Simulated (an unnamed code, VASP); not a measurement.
# Si in VASP and in the unnamed code

```
Si
1.0
     0.00000    2.71356    2.71356
     2.71356    0.00000    2.71356
     2.71356    2.71356    0.00000
Si
2
Direct
  0.75000 0.75000 0.75000
  0.50000 0.50000 0.50000
```

Alike in both runs: task single point; functional HSE06; k mesh 4 × 4 × 4; no spin polarisation.

|  | VASP | unnamed code |
| --- | --- | --- |
| version | VASP 6.6.1 | unnamed code |
| potentials or method | VASP PAW PBE potentials, release 64 (Si), cutoff 400 eV | plane waves, PAW |
| occupations | gaussian, width 0.01 eV | fixed |
| valence electrons in the cell | 8 | 8 |

|  | VASP | unnamed code | unnamed code less VASP |
| --- | --- | --- | --- |
| gap on the k mesh at the Fermi level (eV) | 1.32 | 1.31 | -0.013 |

The k mesh is coarse, so the values compare programs but aren't converged.

How long it took:

- unnamed code: 5.2 s of wall time on 1 thread of an Intel Xeon at 2.3 GHz.

Each time is that of a single run on a host shared with other jobs, which can slow it. A run may also have computed things that aren't shown. The unnamed code was a development build.
